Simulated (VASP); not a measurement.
# Mn (P6/mmm) in VASP: notebook

Mn is run at these levels: revPBE; tasks: single point.

Everything below comes from runs of VASP 6.6.1. Logs are shortened: lines on timing, memory, paths and dates and some standing lists are left out, and cuts for length are marked.

## (1) The cell of the first run

The structure is hexagonal, space group P6/mmm (No. 191). Conventional cell: a = 3.873 Å, b = 3.873 Å, c = 2.428 Å, α = 90.00°, β = 90.00°, γ = 120.00°. Mn (site symmetry 6/mmm) has 14 Mn at 2.43 to 2.54 Å within 3.2 Å. Within 3.0 Å of Mn (site symmetry -6m2) lie 11 Mn at 2.24 to 2.54 Å.

## (2) Single point, revPBE (volume scaled by 0.96)

Contents of INCAR:

```
ALGO = Normal
EDIFF = 1E-6
ENCUT = 520
GGA = RE
ISIF = 2
ISMEAR = -1
LASPH = True
LCHARG = False
LREAL = False
LWAVE = False
NBANDS = 26
NELM = 80
PREC = Accurate
SIGMA = 0.1
```

Contents of KPOINTS:

```
k-points
0
Gamma
  10 10 14
```

Contents of POSCAR:

```
Mn
1.0
    3.8730068437      0.0000000000      0.0000000000
   -1.9365034218      3.3541223157      0.0000000000
    0.0000000000      0.0000000000      2.4281059740
Mn
3
Direct
    0.0000000000      0.0000000000      0.0000000000
    0.3333333333      0.6666666667      0.5000000000
    0.6666666667      0.3333333333      0.5000000000
```

Potentials or basis: VASP PAW PBE potentials, release 64 (Mn_pv).

The run is started by

```sh
cat potpaw_PBE.64/Mn_pv/POTCAR > POTCAR
mpirun -np 1 vasp_std > vasp.out
```

OUTCAR:

```text
EDIFF = 1E-6
   ENCUT = 520
   GGA = RE
   ISIF = 2
   ISMEAR = -1
   LASPH = True
   LREAL = False
   NELM = 80
   PREC = Accurate

 ion  position               nearest neighbor table
   1  0.000  0.000  0.000-   2 2.54   3 2.54   2 2.54   3 2.54   2 2.54   2 2.54   3 2.54   3 2.54
                             3 2.54   3 2.54   2 2.54   2 2.54
   2  0.333  0.667  0.500-   3 2.24   3 2.24   3 2.24   1 2.54   1 2.54   1 2.54   1 2.54   1 2.54
                             1 2.54
   3  0.667  0.333  0.500-   2 2.24   2 2.24   2 2.24   1 2.54   1 2.54   1 2.54   1 2.54   1 2.54
                             1 2.54

  LATTYP: Found a hexagonal cell.
 ALAT       =     3.8730068437
 C/A-ratio  =     0.6269304631

  Lattice vectors:

 A1 = (   3.8730068437,   0.0000000000,   0.0000000000)
 A2 = (  -1.9365034218,   3.3541223157,   0.0000000000)
 A3 = (   0.0000000000,   0.0000000000,   2.4281059740)

Analysis of symmetry for initial positions (statically):
=====================================================================
 Subroutine PRICEL returns:
 Original cell was already a primitive cell.

 Routine SETGRP: Setting up the symmetry group for a
 hexagonal supercell.

 Subroutine GETGRP returns: Found 24 space group operations
 (whereof 24 operations were pure point group operations)
 out of a pool of 24 trial point group operations.

The static configuration has the point symmetry D_6h.

Analysis of symmetry for dynamics (positions and initial velocities):
=====================================================================
 Subroutine PRICEL returns:
 Original cell was already a primitive cell.

 Routine SETGRP: Setting up the symmetry group for a
 hexagonal supercell.

 Subroutine GETGRP returns: Found 24 space group operations
 (whereof 24 operations were pure point group operations)
 out of a pool of 24 trial point group operations.

The dynamic configuration has the point symmetry D_6h.

 Subroutine INISYM returns: Found 24 space group operations
 (whereof 24 operations are pure point group operations),
 and found     1 'primitive' translations

----------------------------------------------------------------------------------------

                                     Primitive cell

  volume of cell :      31.5424

  direct lattice vectors                    reciprocal lattice vectors
     3.873006844  0.000000000  0.000000000     0.258197323  0.149070294  0.000000000
    -1.936503422  3.354122316  0.000000000     0.000000000  0.298140588  0.000000000
     0.000000000  0.000000000  2.428105974     0.000000000  0.000000000  0.411843639

  length of vectors
     3.873006844  3.873006844  2.428105974     0.298140588  0.298140588  0.411843639

  position of ions in fractional coordinates (direct lattice)
     0.000000000  0.000000000  0.000000000
     0.333333333  0.666666667  0.500000000
     0.666666667  0.333333333  0.500000000

  ion indices of the primitive-cell ions
   primitive index   ion index
                 1           1
                 2           2
                 3           3

----------------------------------------------------------------------------------------

 KPOINTS: k-points

Automatic generation of k-mesh.
 Grid dimensions read from file:
 generate k-points for:   10   10   14

 Generating k-lattice:

  Cartesian coordinates                     Fractional coordinates (reciprocal lattice)
     0.025819732  0.014907029  0.000000000     0.100000000  0.000000000  0.000000000
     0.000000000  0.029814059  0.000000000     0.000000000  0.100000000  0.000000000
     0.000000000  0.000000000  0.029417403     0.000000000  0.000000000  0.071428571

  Length of vectors
     0.029814059  0.029814059  0.029417403

  Shift w.r.t. Gamma in fractional coordinates (k-lattice)
     0.000000000  0.000000000  0.000000000

 Subroutine IBZKPT returns following result:
 ===========================================

 Found    112 irreducible k-points:

 Following reciprocal coordinates:
            Coordinates               Weight
  0.000000  0.000000  0.000000      1.000000
  0.100000  0.000000  0.000000      6.000000
  0.200000  0.000000  0.000000      6.000000
  0.300000  0.000000  0.000000      6.000000
  0.400000  0.000000  0.000000      6.000000
  0.500000  0.000000  0.000000      3.000000
[... 16 lines left out ...]
  0.300000  0.100000  0.071429     24.000000
  0.400000  0.100000  0.071429     24.000000
 [... further k-points ...]
   k-points           NKPTS =    112   k-points in BZ     NKDIM =    112   number of bands    NBANDS=     26
   number of dos      NEDOS =    301   number of ions     NIONS =      3
   total plane-waves  NPLWV =  16200
   dimension x,y,z NGX =    30 NGY =   30 NGZ =   18
   dimension x,y,z NGXF=    60 NGYF=   60 NGZF=   36
   ions per type =               3
   NGX,Y,Z   is equivalent  to a cutoff of  12.88, 12.88, 12.32 a.u.
   NGXF,Y,Z  is equivalent  to a cutoff of  25.75, 25.75, 24.65 a.u.
 SYSTEM =  unknown system
   PREC   = accura    normal or accurate (medium, high low for compatibility)
   ISTART =      0    job   : 0-new  1-cont  2-samecut
   ICHARG =      2    charge: 1-file 2-atom 10-const
   ISPIN  =      1    spin polarized calculation?
   LNONCOLLINEAR =      F non collinear calculations
   LSORBIT =      F    spin-orbit coupling
   LASPH  =      T    aspherical Exc in radial PAW
   ENCUT  =  520.0 eV  38.22 Ry    6.18 a.u.   7.20  7.20  4.51*2*pi/ulx,y,z
   NELM   =     80;   NELMIN=  2; NELMDL= -5     # of ELM steps
   EDIFF  = 0.1E-05   stopping-criterion for ELM
   LREAL  =      F    real-space projection
   EDIFFG = 0.1E-04   stopping-criterion for IOM
   NSW    =      0    number of steps for IOM
   IBRION =     -1    ionic relax: 0-MD 1-quasi-New 2-CG
   NFREE  =      0    steps in history (QN), initial steepest desc. (CG)
   ISIF   =      2    stress and relaxation
   ISYM   =      2    0-nonsym 1-usesym 2-fastsym
   POTIM  = 0.5000    time-step for ionic-motion
   TEBEG  =    0.0;   TEEND  =   0.0 temperature during run
   PSTRESS=    0.0 pullay stress
   NELECT =      39.0000    total number of electrons
   NUPDOWN=      -1.0000    fix difference up-down
   EMIN   =  10.00;   EMAX   =-10.00  energy-range for DOS
   EFERMI =   0.00;   METHOD = LEGACY
   ISMEAR =    -1;   SIGMA  =   0.10  broadening in eV -4-tet -1-fermi 0-gaus
   EFERMI_NEDOS =   21; number of points for ismear=-14 and -15
   IALGO  =     38    algorithm
   IMIX   =      4    mixing-type and parameters
     AMIX     =   0.40;   BMIX     =  1.00
     AMIX_MAG =   1.60;   BMIX_MAG =  1.00
  volume/ion in A,a.u.               =      10.51        70.95
  Fermi-wavevector in a.u.,A,eV,Ry     =   1.757107  3.320450 42.006947  3.087423
  Thomas-Fermi vector in A             =   2.826526
   LORBIT       =      0    0 simple, 1 ext, 2 COOP (PROOUT), +10 PAW based schemes
   GGA     = RE    functional components
   LHFCALC =     F    Hartree Fock is set to
   AEXX    =    0.0000 exact exchange contribution
   IVDW    =     0    specifies the selected vdW correction
   LEPSILON=     F    determine dielectric tensor
   LRPA    =     F    only Hartree local field effects (RPA)
 non-spin polarized calculation
  energy-cutoff  :      520.00
  volume of cell :       31.54
 maximum number of plane-waves:       871
 NGX is ok and might be reduce to    30
   NGX = 15   NGY = 15   NGZ =  9

 number of electron      39.0000080 magnetization

 Free energy of the ion-electron system (eV)
  ---------------------------------------------------
  ext. energy  EPLUGINS =         0.00000000
  ---------------------------------------------------
  free energy    TOTEN  =       -25.41796653 eV

  energy without entropy =      -25.30850114  energy(sigma->0) =      -25.36323384

 E-fermi :  10.8402     XC(G=0): -14.0490

 val. band max:       10.8265311069   @ k =   0.2000   0.0000   0.2143
 cond. band min:      10.8469154457   @ k =   0.5000   0.0000   0.5000
 fundamental gap:      0.0203843388
 Fermi energy:        10.8401631824

 k-point     1 :       0.0000    0.0000    0.0000
  band No.  band energies     occupation
      1     -37.4908      2.00000
      2     -37.4908      2.00000
      3     -37.1426      2.00000
      4     -37.1426      2.00000
      5     -37.0105      2.00000
      6     -36.8143      2.00000
[... 18 lines left out ...]
     25      12.8440      0.00000
     26      19.7688      0.00000

 k-point     2 :       0.1000    0.0000    0.0000
  band No.  band energies     occupation
      1     -37.5123      2.00000
      2     -37.4944      2.00000
      3     -37.1161      2.00000
      4     -37.1108      2.00000
      5     -37.0046      2.00000
      6     -36.8175      2.00000
[... 18 lines left out ...]
     25      12.8248      0.00000
     26      17.8975      0.00000

 k-point     3 :       0.2000    0.0000    0.0000
  band No.  band energies     occupation
      1     -37.5587      2.00000
      2     -37.4887      2.00000
      3     -37.0547      2.00000
      4     -37.0370      2.00000
      5     -36.9879      2.00000
      6     -36.8270      2.00000
[... 18 lines left out ...]
     25      12.7661      0.00000
     26      16.0645      0.00000

 k-point     4 :       0.3000    0.0000    0.0000
  band No.  band energies     occupation
      1     -37.6049      2.00000
      2     -37.4526      2.00000
      3     -36.9846      2.00000
      4     -36.9627      2.00000
      5     -36.9580      2.00000
      6     -36.9124      2.00000
[... 18 lines left out ...]
     25      12.6648      0.00000
     26      14.5087      0.00000
[... 496 lines left out ...]
      1     -37.5741      2.00000
      2     -37.4761      2.00000
      3     -37.0187      2.00000
      4     -36.9986      2.00000
      5     -36.9656      2.00000
      6     -36.8838      2.00000
[... 18 lines left out ...]
     25      12.6825      0.00000
     26      15.2573      0.00000

 k-point    23 :       0.3000    0.1000    0.0714
  band No.  band energies     occupation
      1     -37.6073      2.00000
      2     -37.4259      2.00000
      3     -37.0125      2.00000
      4     -36.9733      2.00000
      5     -36.9377      2.00000
      6     -36.9091      2.00000
[... 18 lines left out ...]
     25      12.6068      0.00000
     26      13.8963      0.00000

 k-point    24 :       0.4000    0.1000    0.0714
  band No.  band energies     occupation
      1     -37.6263      2.00000
      2     -37.3574      2.00000
      3     -37.1169      2.00000
      4     -36.9489      2.00000
      5     -36.9064      2.00000
      6     -36.8882      2.00000
[... 18 lines left out ...]
     25      12.7411      0.00000
     26      12.9800      0.00000

 [... further k-points ...]

------------------------ aborting loop because EDIFF is reached ----------------------------------------

  FORCE on cell =-STRESS in cart. coord.  units (eV):
  Direction    XX          YY          ZZ          XY          YZ          ZX
  --------------------------------------------------------------------------------------
  -------------------------------------------------------------------------------------
  Total        2.3872178      2.3872178      2.1993719      0.0000000     -0.0000000     -0.0000000
  in kB      121.2572838    121.2572838    111.7157646      0.0000000     -0.0000000     -0.0000000
  external PRESSURE =     118.0767774 kB  Pullay stress =       0.0000000 kB

 VOLUME and BASIS-vectors are now :
 -----------------------------------------------------------------------------
  energy-cutoff  :      520.00
  volume of cell :       31.54
      direct lattice vectors                 reciprocal lattice vectors
     3.873006844  0.000000000  0.000000000     0.258197323  0.149070294  0.000000000
    -1.936503422  3.354122316  0.000000000     0.000000000  0.298140588  0.000000000
     0.000000000  0.000000000  2.428105974     0.000000000  0.000000000  0.411843639

 POSITION                                       TOTAL-FORCE (eV/Angst)
 -----------------------------------------------------------------------------------
      0.00000      0.00000      0.00000         0.000000      0.000000      0.000000
     -0.00000      2.23608      1.21405         0.000000      0.000000      0.000000
      1.93650      1.11804      1.21405         0.000000      0.000000      0.000000
 -----------------------------------------------------------------------------------
    total drift:                               -0.000000      0.000000      0.000000

  FREE ENERGIE OF THE ION-ELECTRON SYSTEM (eV)
  ---------------------------------------------------
  free  energy   TOTEN  =       -25.4179665268 eV

  energy  without entropy=      -25.3085011442  energy(sigma->0) =      -25.36323384
```

It took 40 s on 1 thread of Intel Xeon 6975P-C (Granite Rapids), shared host; peak memory 0.19 GiB.

Results:

* Free energy: -25.4180 eV
* Pressure: 11.8 GPa

Stress tensor (GPa, compression positive):
```
12.13  0.00  0.00
 0.00 12.13  0.00
 0.00  0.00 11.17
```

Caveat: the cell differs from its parent crystal (volume scaled by 0.96); the PAW data sets were made with another functional, which shifts forces and pressure a little; the run has no spin polarisation.

## (3) Single point, revPBE

This run uses another cell than the first one, of 10.95 Å³/atom, 1.042 times its volume.

Contents of INCAR:

```
ALGO = Normal ; EDIFF = 1E-7
ENCUT = 520 ; GGA = RE
ISIF = 2 ; ISMEAR = -1
LASPH = T ; LCHARG = F
LREAL = F ; LWAVE = F
NBANDS = 26 ; NELM = 100
PREC = Accurate ; SIGMA = 0.1
```

KPOINTS is that of step 2.

Contents of POSCAR:

```
Mn
1.0
    3.9260683256      0.0000000000      0.0000000000
   -1.9630341628      3.4000749070      0.0000000000
    0.0000000000      0.0000000000      2.4613718334
Mn
3
Direct
    0.0000000000      0.0000000000      0.0000000000
    0.3333333333      0.6666666667      0.5000000000
    0.6666666667      0.3333333333      0.5000000000
```

Potentials or basis: VASP PAW PBE potentials, release 64 (Mn_pv).

The run is started by

```sh
cat potpaw_PBE.64/Mn_pv/POTCAR > POTCAR
mpirun -np 1 vasp_std > vasp.out
```

OUTCAR:

```text
EDIFF = 1E-7
   ENCUT = 520
   GGA = RE
   ISIF = 2
   ISMEAR = -1
   LASPH = T
   LREAL = F
   NELM = 100
   PREC = Accurate

 ion  position               nearest neighbor table
   1  0.000  0.000  0.000-   2 2.58   3 2.58   2 2.58   3 2.58   3 2.58   3 2.58   2 2.58   2 2.58
                             3 2.58   3 2.58   2 2.58   2 2.58
   2  0.333  0.667  0.500-   3 2.27   3 2.27   3 2.27   1 2.58   1 2.58   1 2.58   1 2.58   1 2.58
                             1 2.58
   3  0.667  0.333  0.500-   2 2.27   2 2.27   2 2.27   1 2.58   1 2.58   1 2.58   1 2.58   1 2.58
                             1 2.58

  LATTYP: Found a hexagonal cell.
 ALAT       =     3.9260683256
 C/A-ratio  =     0.6269304631

  Lattice vectors:

 A1 = (   3.9260683256,   0.0000000000,   0.0000000000)
 A2 = (  -1.9630341628,   3.4000749070,   0.0000000000)
 A3 = (   0.0000000000,   0.0000000000,   2.4613718334)

Analysis of symmetry for initial positions (statically):
=====================================================================
 Subroutine PRICEL returns:
 Original cell was already a primitive cell.

 Routine SETGRP: Setting up the symmetry group for a
[... 168 lines left out ...]
  energy without entropy =      -25.34893384  energy(sigma->0) =      -25.40724301

 E-fermi :  10.2616     XC(G=0): -13.8017

 val. band max:       10.2510329119   @ k =   0.3000   0.1000   0.5000
 cond. band min:      10.2730999388   @ k =   0.0000   0.0000   0.0714
 fundamental gap:      0.0220670269
 Fermi energy:        10.2615940545

 k-point     1 :       0.0000    0.0000    0.0000
  band No.  band energies     occupation
      1     -38.0116      2.00000
      2     -38.0116      2.00000
      3     -37.6989      2.00000
      4     -37.6989      2.00000
      5     -37.5948      2.00000
      6     -37.4235      2.00000
[... 685 lines left out ...]
     25      12.0548      0.00000
     26      12.2826      0.00000

 [... further k-points ...]

------------------------ aborting loop because EDIFF is reached ----------------------------------------

  FORCE on cell =-STRESS in cart. coord.  units (eV):
  Direction    XX          YY          ZZ          XY          YZ          ZX
  --------------------------------------------------------------------------------------
  -------------------------------------------------------------------------------------
  Total        0.0235156      0.0235156     -0.0076337     -0.0000000     -0.0000000      0.0000000
  in kB        1.1466819      1.1466819     -0.3722398     -0.0000000     -0.0000000      0.0000000
  external PRESSURE =       0.6403747 kB  Pullay stress =       0.0000000 kB

 VOLUME and BASIS-vectors are now :
 -----------------------------------------------------------------------------
  energy-cutoff  :      520.00
  volume of cell :       32.86
      direct lattice vectors                 reciprocal lattice vectors
     3.926068326  0.000000000  0.000000000     0.254707742  0.147055584  0.000000000
    -1.963034163  3.400074907  0.000000000     0.000000000  0.294111167  0.000000000
     0.000000000  0.000000000  2.461371833     0.000000000  0.000000000  0.406277502

 POSITION                                       TOTAL-FORCE (eV/Angst)
 -----------------------------------------------------------------------------------
      0.00000      0.00000      0.00000        -0.000000      0.000000      0.000000
     -0.00000      2.26672      1.23069        -0.000000      0.000000      0.000000
      1.96303      1.13336      1.23069         0.000000     -0.000000      0.000000
 -----------------------------------------------------------------------------------
    total drift:                               -0.000000      0.000000      0.000000

  FREE ENERGIE OF THE ION-ELECTRON SYSTEM (eV)
  ---------------------------------------------------
  free  energy   TOTEN  =       -25.4655521837 eV

  energy  without entropy=      -25.3489338394  energy(sigma->0) =      -25.40724301
```

stdout:

```text
POSCAR found type information on POSCAR Mn
 POSCAR found :  1 types and       3 ions
 scaLAPACK will be used
 -----------------------------------------------------------------------------
|                                                                             |
|                                                                             |
|     You enforced a specific xc type in the INCAR file but a different       |
|     I HOPE YOU KNOW WHAT YOU ARE DOING!                                     |
|                                                                             |
 -----------------------------------------------------------------------------

 LDA part: xc-table for (Slater+PW92), standard interpolation
 POSCAR, INCAR and KPOINTS ok, starting setup
 FFT: planning ... GRIDC
 FFT: planning ... GRID_SOFT
 FFT: planning ... GRID
 WAVECAR not read
 entering main loop
```

Wall time 44 s (1 thread of Intel Xeon 6975P-C (Granite Rapids), shared host); peak memory 0.19 GiB.

Results:

```
Free energy : -25.4656 eV
Pressure    : 0.1 GPa
```

Levels at points of the mesh, in eV from the Fermi level:
```
           k point  band 15  band 16  band 17  band 18  band 19  band 20  band 21  band 22  band 23  band 24
(0.00, 0.00, 0.00)    -2.15    -1.68    -1.10    -0.53    -0.53    -0.08    -0.08     0.02     0.02     1.89
(0.50, 0.00, 0.00)    -2.27    -1.48    -1.11    -0.92     0.07     0.15     1.15     1.19     1.36     1.39
(0.00, 0.00, 0.50)    -2.87    -0.70    -0.70    -0.61    -0.61     1.34     1.34     1.72     1.72     2.32
(0.50, 0.00, 0.50)    -2.07    -1.31    -0.71    -0.62    -0.04     0.40     1.12     1.49     1.69     2.16
```

Caveat: the PAW data sets were made with another functional, which shifts forces and pressure a little; the run has no spin polarisation.
